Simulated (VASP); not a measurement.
A run of VASP 6.6.1:

Contents of INCAR:

```
  ALGO = Normal
  EDIFF = 1E-6
  ENCUT = 500
  GGA = PE
  GGA_COMPAT = F
  ISIF = 2
  ISMEAR = 0
  LASPH = T
  LCHARG = T
  LELF = T
  LREAL = F
  LVHAR = T
  LWAVE = F
  NBANDS = 27
  NELM = 120
  PREC = Accurate
  SIGMA = 0.2
```

Contents of KPOINTS:

```
k-points
0
Gamma
  4 3 3
```

The input POSCAR:

```
B3As5
1.0
    5.5280444425      0.0000000000      0.0000000000
    0.0000000000      4.6496847024      0.0000000000
    0.0000000000      0.0000000000      6.8945084017
B As
3 5
Direct
    0.5000000000      0.5000000000      0.2705364404
    0.5000000000      0.5000000000      0.7294635596
    0.5000000000      0.5000000000      0.5000000000
    0.7392413380      0.0000000000      0.3247789420
    0.7392413380      0.0000000000      0.6752210580
    0.2607586620      0.0000000000      0.3247789420
    0.2607586620      0.0000000000      0.6752210580
    0.5000000000      0.5000000000      0.0000000000
```

Potentials or basis: VASP PAW PBE potentials, release 64 (B, As).

Run with:

```console
$ cat potpaw_PBE.64/B/POTCAR potpaw_PBE.64/As/POTCAR > POTCAR
$ mpirun -np 1 vasp_std > vasp.out
```

Hardware: 1 thread of Intel Xeon 8259CL (shared host).

Task: Estimate the wall time of this run.

Result: It took 100 s on 1 thread of Intel Xeon 8259CL, on a shared host, peak memory 0.27 GiB. Counts: scf iterations 16, k points 12.
